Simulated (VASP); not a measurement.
A run of VASP 6.6.1:

POSCAR

```
Ge
1.0
   -2.5744900000      2.5744900000      1.3974150000
    2.5744900000     -2.5744900000      1.3974150000
    2.5744900000      2.5744900000     -1.3974150000
Ge
2
Direct
    0.2500000000      0.7500000000      0.5000000000
    0.5000000000      0.5000000000      0.0000000000
```

Contents of INCAR.step1:

```
SYSTEM = Ge
PREC = Accurate ; ENCUT = 550
ISMEAR = -1 ; SIGMA = 0.3
LREAL = .FALSE. ; LASPH = .TRUE.
NELM = 120 ; ISYM = 0
NBANDS = 21 ; GGA = PE
ALGO = Normal ; EDIFF = 1E-5
LWAVE = .TRUE. ; LCHARG = .FALSE.
GGA_COMPAT = .FALSE.
```

File INCAR.step2:

```
SYSTEM = Ge
PREC = Accurate ; ENCUT = 550
EDIFF = 1E-6 ; ISMEAR = -1
SIGMA = 0.3 ; LREAL = .FALSE.
LASPH = .TRUE. ; NELM = 120
ALGO = Normal ; ISIF = 2
LWAVE = .FALSE. ; LCHARG = .TRUE.
METAGGA = R2SCAN ; LMIXTAU = .TRUE.
LELF = .TRUE. ; LVHAR = .TRUE.
ISYM = 0 ; NBANDS = 21
ISTART = 1 ; GGA_COMPAT = .FALSE.
```

The input KPOINTS:

```
Automatic mesh
0
G
  12 12 8
  0 0 0
```

Potentials or basis: VASP PAW PBE potentials, release 64 (Ge_d).

Command:

```bash
$ cat potpaw_PBE.64/Ge_d/POTCAR > POTCAR
$ cp INCAR.step1 INCAR
$ mpirun -np 1 vasp_std > vasp.out
$ cp INCAR.step2 INCAR
$ mpirun -np 1 vasp_std > vasp.out
```

Hardware: 1 thread of Intel(R) Xeon(R) Platinum 8559C (Emerald Rapids), with other jobs on the host.

Problem. How long does it take, and how much memory?

Solution. Run time: 16 min on 1 thread of Intel(R) Xeon(R) Platinum 8559C (Emerald Rapids), on a shared host, peak memory 0.47 GiB. Counts: k points 580.
